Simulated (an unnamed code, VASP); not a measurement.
One calculation of Au, two programs

```
Au
1.0
     2.91330    0.00000    0.00000
    -1.45665    2.52299    0.00000
     0.00000    0.00000    4.87326
Au
2
Direct
  0.33333 0.66667 0.25000
  0.66667 0.33333 0.75000
```

Alike in both runs: task single point; functional LDA; k mesh 14 × 14 × 8; occupations fermi-dirac, width 0.1 eV; no spin polarisation.

|  | VASP | unnamed code |
| --- | --- | --- |
| version | VASP 6.6.1 | unnamed code |
| potentials or method | VASP PAW LDA potentials, release 64 (Au), cutoff 520 eV | plane waves (420 eV) with PAW, scalar-relativistic |
| valence electrons in the cell | 22 | 38 |

The unnamed code gave:

* pressure (GPa): -11.7
* traceless stress, the component that is largest in VASP (GPa): 0.49

Task: What did VASP give for the same quantities?

Result: Pressure (GPa): -11.3; traceless stress, the component that is largest in VASP (GPa): 0.40.

LDA's correlation is that of Perdew and Zunger in VASP and of Perdew and Wang (1992) in the unnamed code. VASP's potentials hold 22 valence electrons a cell and the unnamed code's 38, so a difference there can come from the potentials and not from the codes.

Spin-orbit coupling is off throughout.

How long it took:

- unnamed code: 2.2 s of wall time on 2 threads of an Arm Neoverse V1.

Each time is that of a single run on a shared host, so it is rough. A run may also have computed things that aren't shown. The unnamed code was a development build.
